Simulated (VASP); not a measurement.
A run of VASP 6.6.1 is set up as follows.

File INCAR:

```
SYSTEM = LiHF2
  PREC = Accurate
  ENCUT = 520
  EDIFF = 1E-6
  ISMEAR = 0
  SIGMA = 0.1
  LREAL = .False.
  LASPH = .True.
  NELM = 100
  ALGO = Normal
  ISIF = 2
  LWAVE = .False.
  LCHARG = .False.
  GGA = CA
  NBANDS = 17
```

Contents of KPOINTS:

```
regular mesh
0
Gamma
  8 8 4
  0 0 0
```

POSCAR

```
LiHF2
1.0
    2.5474960000     -1.5348990000      0.0000000000
    2.5474960000      1.5348990000      0.0000000000
   -2.5269440000      0.0000000000      4.2015200000
Li H F
1 1 2
Direct
    0.0000000000      0.0000000000      0.0000000000
    0.0000000000      0.0000000000      0.5000000000
    0.2098030000      0.2098030000      0.7507020000
    0.7901970000      0.7901970000      0.2492980000
```

Potentials or basis: VASP PAW LDA potentials, release 64 (Li_sv, H, F).

Command:

```bash
$ cat potpaw_LDA.64/Li_sv/POTCAR potpaw_LDA.64/H/POTCAR potpaw_LDA.64/F/POTCAR > POTCAR
$ mpirun -np 1 vasp_std > vasp.out
```

Task: What does it give for the band gap on the k mesh?

Result: 8.16 eV, indirect (least direct gap 8.27 eV).

Task: What does it give for the largest force?

Result: 0.299 eV/Å.

Forces in eV/Å, atoms in the order of the input:
```
Li   0.000  0.000  0.000
H    0.000  0.000  0.000
F   -0.018  0.000  0.299
F    0.018  0.000 -0.299
```

 LDA gaps usually lie below the measured ones, often by a third to a half.

The LDA single point behind this (4 atoms in its input) took 28 s on one MPI rank of Intel Xeon Platinum 8375C (Ice Lake). The host was shared with other jobs, which can slow a run.
